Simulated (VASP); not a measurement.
Wanted: the native input for a VASP 6.6.1 run.

| Quantity | Value |
| --- | --- |
| Task | single point |
| Functional | PBE |
| Potentials or basis | VASP PAW PBE potentials, release 64 (C) |
| Cutoff | 600 eV |
| k mesh | 10 × 10 × 10 |
| Occupations | gaussian, width 0.01 eV |
| Spin | no spin polarisation |
| Dipole correction | no |
| Further INCAR settings | ALGO = Normal; EDIFF = 1e-06; NBANDS = 11 |

The structure of C lies in POSCAR:

```
C
1.0
    0.0000000000      1.7857721275      1.7857721275
    1.7857721275      0.0000000000      1.7857721275
    1.7857721275      1.7857721275      0.0000000000
C
2
Direct
    0.0000000000      0.0000000000      0.0000000000
    0.2500000000      0.2500000000      0.2500000000
```

The input as run:

INCAR

```
SYSTEM = C
  PREC = Accurate
  ENCUT = 600
  EDIFF = 1E-6
  ISMEAR = 0
  SIGMA = 0.01
  LREAL = .FALSE.
  LASPH = .TRUE.
  NELM = 120
  ALGO = Normal
  ISIF = 2
  LWAVE = .FALSE.
  LCHARG = .TRUE.
  GGA = PE
  LELF = .TRUE.
  LVHAR = .TRUE.
  NBANDS = 11
  GGA_COMPAT = .FALSE.
```

KPOINTS

```
regular mesh
0
G
  10 10 10
  0 0 0
```

Potentials or basis: VASP PAW PBE potentials, release 64 (C).

Launch:

```bash
$ cat potpaw_PBE.64/C/POTCAR > POTCAR
$ mpirun -np 1 vasp_std > vasp.out
```

Results of the run:

```json
{
  "Pressure": "0.0 GPa",
  "Band gap on the k mesh": "4.16 eV (least direct gap 5.58 eV)"
}
```

It took 6 s on 1 thread of Intel Xeon 8481C (shared host), peak memory 0.12 GiB.
